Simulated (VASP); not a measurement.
## W: single point with PBE

The system is W.

```
W
1.0
    -1.59177    1.59177    1.59177
     1.59177   -1.59177    1.59177
     1.59177    1.59177   -1.59177
W
1
Cartesian
  0.0000 0.0000 0.0000
```

| Item | Value |
| --- | --- |
| Program | VASP 6.6.1 |
| Task | single point |
| Functional | PBE |
| Potentials or basis | VASP PAW PBE potentials, release 64 (W_sv) |
| Cutoff | 520 eV |
| k mesh | 18 × 18 × 18 |
| Occupations | gaussian, width 0.1 eV |
| Spin | no spin polarisation |
| Dipole correction | no |
| Further INCAR settings | ALGO = Normal; EDIFF = 1e-06; NBANDS = 13 |

- Pressure: 0.5 GPa
- Band gap on the k mesh: zero (bands 7 and 8 overlap by 6.24 eV)

Levels at points of the mesh, in eV from the Fermi level:
| k point | band 4 | band 5 | band 6 | band 7 | band 8 | band 9 | band 10 | band 11 |
| --- | --- | --- | --- | --- | --- | --- | --- | --- |
| (0.00, 0.00, 0.00) | -37.79 | -9.54 | -1.20 | -1.20 | -1.20 | 2.22 | 2.22 | 14.48 |
| (0.50, 0.00, 0.00) | -37.79 | -6.16 | -3.48 | 0.62 | 2.11 | 3.06 | 6.00 | 10.80 |
| (0.50, 0.50, 0.50) | -38.64 | -5.69 | -5.69 | 5.04 | 5.04 | 5.04 | 8.11 | 8.11 |

Run time: 12 s on 1 thread of Intel(R) Xeon(R) 6975P-C (Granite Rapids), on a shared host, peak memory 0.17 GiB.

Caveat: spin-orbit coupling is left out, which moves the levels of the heavy elements.
